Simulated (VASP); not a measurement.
# IrS (F-43m) in VASP: a series of runs

IrS is run at these levels: PBE; tasks: single point.

All numbers are computed with VASP 6.6.1; they aren't measurements. Logs are shortened: lines on timing, memory, paths and dates and some standing lists are left out, and cuts for length are marked.

**1. The cell of the first run**

Symmetry: F-43m, No. 216, cubic system. Conventional cell: a = 5.273 Å, b = 5.273 Å, c = 5.273 Å, α = 90.00°, β = 90.00°, γ = 90.00°. Within 3.0 Å of Ir (site symmetry -43m) lie 4 S at 2.28 Å. S (site symmetry -43m) has 4 Ir at 2.28 Å within 3.0 Å.

**2. Single point, PBE**

File INCAR:

```
PREC = Accurate
ENCUT = 500
EDIFF = 1E-6
ISMEAR = -4
SIGMA = 0.1
LREAL = False
LASPH = True
NELM = 120
ALGO = Normal
ISIF = 2
LWAVE = False
LCHARG = True
GGA = PE
LELF = True
LVHAR = True
NBANDS = 14
GGA_COMPAT = False
```

File KPOINTS:

```
Automatic mesh
0
Gamma
  10 10 10
```

File POSCAR:

```
IrS
1.0
    0.0000000000      2.6364931245      2.6364931245
    2.6364931245      0.0000000000      2.6364931245
    2.6364931245      2.6364931245      0.0000000000
Ir S
1 1
Direct
    0.0000000000      0.0000000000      0.0000000000
    0.2500000000      0.2500000000      0.2500000000
```

Potentials or basis: VASP PAW PBE potentials, release 64 (Ir, S).

Run with:

```bash
$ cat potpaw_PBE.64/Ir/POTCAR potpaw_PBE.64/S/POTCAR > POTCAR
$ mpirun -np 1 vasp_std > vasp.out
```

OUTCAR:

```text
PREC = Accurate
   ENCUT = 500
   EDIFF = 1E-6
   ISMEAR = -4
   LREAL = False
   LASPH = True
   NELM = 120
   ISIF = 2
   GGA = PE

 ion  position               nearest neighbor table
   1  0.000  0.000  0.000-   2 2.28   2 2.28   2 2.28   2 2.28
   2  0.250  0.250  0.250-   1 2.28   1 2.28   1 2.28   1 2.28

  LATTYP: Found a face centered cubic cell.
 ALAT       =     5.2729862490

  Lattice vectors:

 A1 = (   0.0000000000,   2.6364931245,   2.6364931245)
 A2 = (   2.6364931245,   0.0000000000,   2.6364931245)
 A3 = (   2.6364931245,   2.6364931245,   0.0000000000)

Analysis of symmetry for initial positions (statically):
=====================================================================
 Subroutine PRICEL returns:
 Original cell was already a primitive cell.

 Routine SETGRP: Setting up the symmetry group for a
 face centered cubic supercell.

 Subroutine GETGRP returns: Found 24 space group operations
 (whereof 24 operations were pure point group operations)
 out of a pool of 48 trial point group operations.

The static configuration has the point symmetry T_d .

Analysis of symmetry for dynamics (positions and initial velocities):
=====================================================================
 Subroutine PRICEL returns:
 Original cell was already a primitive cell.

 Routine SETGRP: Setting up the symmetry group for a
 face centered cubic supercell.

 Subroutine GETGRP returns: Found 24 space group operations
 (whereof 24 operations were pure point group operations)
 out of a pool of 48 trial point group operations.

The dynamic configuration has the point symmetry T_d .

 Subroutine INISYM returns: Found 24 space group operations
 (whereof 24 operations are pure point group operations),
 and found     1 'primitive' translations

----------------------------------------------------------------------------------------

                                     Primitive cell

  volume of cell :      36.6530

  direct lattice vectors                    reciprocal lattice vectors
     0.000000000  2.636493124  2.636493124    -0.189645858  0.189645858  0.189645858
     2.636493124  0.000000000  2.636493124     0.189645858 -0.189645858  0.189645858
     2.636493124  2.636493124  0.000000000     0.189645858  0.189645858 -0.189645858

  length of vectors
     3.728564334  3.728564334  3.728564334     0.328476261  0.328476261  0.328476261

  position of ions in fractional coordinates (direct lattice)
     0.000000000  0.000000000  0.000000000
     0.250000000  0.250000000  0.250000000

  ion indices of the primitive-cell ions
   primitive index   ion index
                 1           1
                 2           2

----------------------------------------------------------------------------------------

 KPOINTS: Automatic mesh

Automatic generation of k-mesh.
 Grid dimensions read from file:
 generate k-points for:   10   10   10

 Generating k-lattice:

  Cartesian coordinates                     Fractional coordinates (reciprocal lattice)
    -0.018964586  0.018964586  0.018964586     0.100000000  0.000000000  0.000000000
     0.018964586 -0.018964586  0.018964586     0.000000000  0.100000000  0.000000000
     0.018964586  0.018964586 -0.018964586     0.000000000  0.000000000  0.100000000

  Length of vectors
     0.032847626  0.032847626  0.032847626

  Shift w.r.t. Gamma in fractional coordinates (k-lattice)
     0.000000000  0.000000000  0.000000000

 TETIRR: Found    148 inequivalent tetrahedra from     6000

 Subroutine IBZKPT returns following result:
 ===========================================

 Found     47 irreducible k-points:

 Following reciprocal coordinates:
            Coordinates               Weight
  0.000000  0.000000  0.000000      1.000000
  0.100000  0.000000  0.000000      8.000000
  0.200000  0.000000  0.000000      8.000000
  0.300000  0.000000  0.000000      8.000000
  0.400000  0.000000  0.000000      8.000000
  0.500000  0.000000  0.000000      4.000000
[... 16 lines left out ...]
  0.300000  0.300000  0.000000      6.000000
  0.400000  0.300000  0.000000     24.000000
 [... further k-points ...]
   k-points           NKPTS =     47   k-points in BZ     NKDIM =     47   number of bands    NBANDS=     14
   number of dos      NEDOS =    301   number of ions     NIONS =      2
   total plane-waves  NPLWV =  21952
   dimension x,y,z NGX =    28 NGY =   28 NGZ =   28
   dimension x,y,z NGXF=    56 NGYF=   56 NGZF=   56
   ions per type =               1   1
   NGX,Y,Z   is equivalent  to a cutoff of  12.48, 12.48, 12.48 a.u.
   NGXF,Y,Z  is equivalent  to a cutoff of  24.97, 24.97, 24.97 a.u.
 SYSTEM =  unknown system
   PREC   = accura    normal or accurate (medium, high low for compatibility)
   ISTART =      0    job   : 0-new  1-cont  2-samecut
   ICHARG =      2    charge: 1-file 2-atom 10-const
   ISPIN  =      1    spin polarized calculation?
   LNONCOLLINEAR =      F non collinear calculations
   LSORBIT =      F    spin-orbit coupling
   LASPH  =      T    aspherical Exc in radial PAW
   ENCUT  =  500.0 eV  36.75 Ry    6.06 a.u.   6.80  6.80  6.80*2*pi/ulx,y,z
   NELM   =    120;   NELMIN=  2; NELMDL= -5     # of ELM steps
   EDIFF  = 0.1E-05   stopping-criterion for ELM
   LREAL  =      F    real-space projection
   EDIFFG = 0.1E-04   stopping-criterion for IOM
   NSW    =      0    number of steps for IOM
   IBRION =     -1    ionic relax: 0-MD 1-quasi-New 2-CG
   NFREE  =      0    steps in history (QN), initial steepest desc. (CG)
   ISIF   =      2    stress and relaxation
   ISYM   =      2    0-nonsym 1-usesym 2-fastsym
   POTIM  = 0.5000    time-step for ionic-motion
   TEBEG  =    0.0;   TEEND  =   0.0 temperature during run
   PSTRESS=    0.0 pullay stress
   NELECT =      15.0000    total number of electrons
   NUPDOWN=      -1.0000    fix difference up-down
   EMIN   =  10.00;   EMAX   =-10.00  energy-range for DOS
   EFERMI =   0.00;   METHOD = LEGACY
   ISMEAR =    -4;   SIGMA  =   0.10  broadening in eV -4-tet -1-fermi 0-gaus
   EFERMI_NEDOS =   21; number of points for ismear=-14 and -15
   IALGO  =     38    algorithm
   IMIX   =      4    mixing-type and parameters
     AMIX     =   0.40;   BMIX     =  1.00
     AMIX_MAG =   1.60;   BMIX_MAG =  1.00
  volume/ion in A,a.u.               =      18.33       123.67
  Fermi-wavevector in a.u.,A,eV,Ry     =   1.215445  2.296858 20.099973  1.477306
  Thomas-Fermi vector in A             =   2.350832
   LORBIT       =      0    0 simple, 1 ext, 2 COOP (PROOUT), +10 PAW based schemes
   GGA     = PE    functional components
   LHFCALC =     F    Hartree Fock is set to
   AEXX    =    0.0000 exact exchange contribution
   IVDW    =     0    specifies the selected vdW correction
   LEPSILON=     F    determine dielectric tensor
   LRPA    =     F    only Hartree local field effects (RPA)
 non-spin polarized calculation
 Fermi weights with tetrahedron method witout Bloechl corrections
  energy-cutoff  :      500.00
  volume of cell :       36.65
 maximum number of plane-waves:       944
   NGX = 13   NGY = 13   NGZ = 13

 number of electron      15.0000002 magnetization

 Free energy of the ion-electron system (eV)
  ---------------------------------------------------
  ext. energy  EPLUGINS =         0.00000000
  ---------------------------------------------------
  free energy    TOTEN  =       -12.69005536 eV

  energy without entropy =      -12.69005536  energy(sigma->0) =      -12.69005536

 E-fermi :   6.9727     XC(G=0): -11.0198

 val. band max:        7.1519418818   @ k =   0.3000   0.3000   0.0000
 cond. band min:       6.8800662817   @ k =   0.5000   0.3000   0.0000
 fundamental gap:     -0.2718756002
 Fermi energy:         6.9726761278

 k-point     1 :       0.0000    0.0000    0.0000
  band No.  band energies     occupation
      1      -9.0905      2.00000
      2       0.0869      2.00000
      3       0.0869      2.00000
      4       0.0869      2.00000
      5       4.0570      2.00000
      6       4.0570      2.00000
      7       7.8661      0.00000
      8       9.9512      0.00000
      9       9.9512      0.00000
     10       9.9512      0.00000
     11      13.9420      0.00000
     12      13.9420      0.00000
     13      13.9420      0.00000
     14      20.0883      0.00000

 k-point     2 :       0.1000    0.0000    0.0000
  band No.  band energies     occupation
      1      -9.0056      2.00000
      2      -0.0188      2.00000
      3       0.1388      2.00000
      4       0.1388      2.00000
      5       4.0293      2.00000
      6       4.0293      2.00000
      7       8.1061      0.00000
      8       9.5480      0.00000
      9       9.8274      0.00000
     10       9.8274      0.00000
     11      13.5687      0.00000
     12      14.0840      0.00000
     13      14.0840      0.00000
     14      20.0237      0.00000

 k-point     3 :       0.2000    0.0000    0.0000
  band No.  band energies     occupation
      1      -8.7770      2.00000
      2      -0.2366      2.00000
      3       0.2688      2.00000
      4       0.2688      2.00000
      5       4.0026      2.00000
      6       4.0026      2.00000
      7       7.7570      0.10182
      8       9.4140      0.00000
      9       9.4172      0.00000
     10       9.4172      0.00000
     11      13.1235      0.00000
     12      14.4851      0.00000
     13      14.4851      0.00000
     14      19.4913      0.00000

 k-point     4 :       0.3000    0.0000    0.0000
  band No.  band energies     occupation
      1      -8.4815      2.00000
      2      -0.3912      2.00000
      3       0.4121      2.00000
      4       0.4121      2.00000
      5       4.0831      2.00000
      6       4.0831      2.00000
      7       6.3407      1.82415
      8       8.7575      0.00000
      9       8.7575      0.00000
     10       9.9922      0.00000
     11      13.4177      0.00000
     12      14.9855      0.00000
     13      14.9855      0.00000
     14      19.4789      0.00000

 k-point     5 :       0.4000    0.0000    0.0000
  band No.  band energies     occupation
      1      -8.2315      2.00000
      2      -0.4068      2.00000
      3       0.5084      2.00000
      4       0.5084      2.00000
      5       4.2831      2.00000
      6       4.2831      2.00000
      7       5.1280      2.00000
      8       8.0864      0.00000
      9       8.0864      0.00000
     10      10.1732      0.00000
     11      14.5495      0.00000
[... 276 lines left out ...]
 k-point    22 :      -0.2000    0.2000    0.0000
  band No.  band energies     occupation
      1      -8.3789      2.00000
      2      -0.3662      2.00000
      3       0.3900      2.00000
      4       0.5078      2.00000
      5       3.7539      2.00000
      6       4.3596      2.00000
      7       6.2547      1.89144
      8       7.3992      0.07937
      9       9.1360      0.00000
     10      11.0434      0.00000
     11      13.4224      0.00000
     12      14.2638      0.00000
     13      14.9287      0.00000
     14      18.9597      0.00000

 k-point    23 :       0.3000    0.3000    0.0000
  band No.  band energies     occupation
      1      -8.2732      2.00000
      2      -0.8182      2.00000
      3       0.8456      2.00000
      4       0.8456      2.00000
      5       3.2722      2.00000
      6       4.5954      2.00000
      7       7.1519      1.46938
      8       7.2099      0.45579
      9       7.2099      0.13862
     10      11.1162      0.00000
     11      12.6831      0.00000
     12      16.4894      0.00000
     13      16.4894      0.00000
     14      17.0401      0.00000

 k-point    24 :       0.4000    0.3000    0.0000
  band No.  band energies     occupation
      1      -8.0734      2.00000
      2      -0.8606      2.00000
      3       0.9861      2.00000
      4       1.0382      2.00000
      5       3.3511      2.00000
      6       4.6908      2.00000
      7       5.6732      1.99917
      8       6.7268      1.64282
      9       7.1221      0.47931
     10      11.8966      0.00000
     11      12.9586      0.00000
     12      16.0755      0.00000
     13      16.8428      0.00000
     14      18.1402      0.00000

 [... further k-points ...]
[... 5 lines left out ...]
  --------------------------------------------------------------------------------------
  -------------------------------------------------------------------------------------
  Total        0.1779269      0.1779269      0.1779269      0.0000000      0.0000000      0.0000000
  in kB        7.7775414      7.7775414      7.7775414      0.0000000      0.0000000      0.0000000
  external PRESSURE =       7.7775414 kB  Pullay stress =       0.0000000 kB

 VOLUME and BASIS-vectors are now :
 -----------------------------------------------------------------------------
  energy-cutoff  :      500.00
  volume of cell :       36.65
      direct lattice vectors                 reciprocal lattice vectors
     0.000000000  2.636493124  2.636493124    -0.189645858  0.189645858  0.189645858
     2.636493124  0.000000000  2.636493124     0.189645858 -0.189645858  0.189645858
     2.636493124  2.636493124  0.000000000     0.189645858  0.189645858 -0.189645858

 POSITION                                       TOTAL-FORCE (eV/Angst)
 -----------------------------------------------------------------------------------
      0.00000      0.00000      0.00000        -0.000000      0.000000     -0.000000
      1.31825      1.31825      1.31825         0.000000     -0.000000      0.000000
 -----------------------------------------------------------------------------------
    total drift:                               -0.000000     -0.000000     -0.000000

  FREE ENERGIE OF THE ION-ELECTRON SYSTEM (eV)
  ---------------------------------------------------
  free  energy   TOTEN  =       -12.6900553609 eV

  energy  without entropy=      -12.6900553609  energy(sigma->0) =      -12.69005536
```

Wall time 31 s (1 thread of Intel Xeon 8481C, shared host); peak memory 0.17 GiB.

Results:

| Item | Value |
| --- | --- |
| Free energy | -12.6901 eV |
| Pressure | 0.8 GPa |
| Band gap on the k mesh | zero (an odd number of electrons rules out a gap without spin polarisation) |

Caveat: spin-orbit coupling is left out, which moves the levels of the heavy elements; an odd number of electrons without spin polarisation forces a metal; a magnetic or distorted state may lie lower; tetrahedron occupations give inexact forces and stress in metals.

**3. Single point, PBE, non-collinear spin, zero start, spin-orbit coupling**

File INCAR:

```
PREC = Accurate ; ENCUT = 500
EDIFF = 1E-6 ; ISMEAR = -5
SIGMA = 0.1 ; LREAL = False
LASPH = True ; NELM = 200
ALGO = Normal ; ISIF = 2
LWAVE = False ; LCHARG = False
MAGMOM = 0 0 0 0 0 0 ; LORBIT = 11
LSORBIT = True ; GGA_COMPAT = False
LORBMOM = True ; LMAXMIX = 4
GGA = PE ; NBANDS = 27
```

File KPOINTS:

```
regular mesh
0
Gamma
  10 10 10
```

POSCAR is that of step 2.

Potentials or basis: VASP PAW PBE potentials, release 64 (Ir, S).

Run with:

```bash
$ cat potpaw_PBE.64/Ir/POTCAR potpaw_PBE.64/S/POTCAR > POTCAR
$ mpirun -np 1 vasp_ncl > vasp.out
```

It took 3.8 min on 1 thread of Intel Xeon (Emerald Rapids), shared host; peak memory 0.3 GiB.

Results (log left out):

```
Free energy                                           : -13.1508 eV
Pressure                                              : 1.1 GPa
Net moment                                            : 0.00 μB per cell
Valence electrons inside the program's atomic spheres : Ir 8.44; S 3.60
```

Moments on the atoms (μB; x, y, z):
```
Ir  0.00 0.00 0.00
S   0.00 0.00 0.00
```
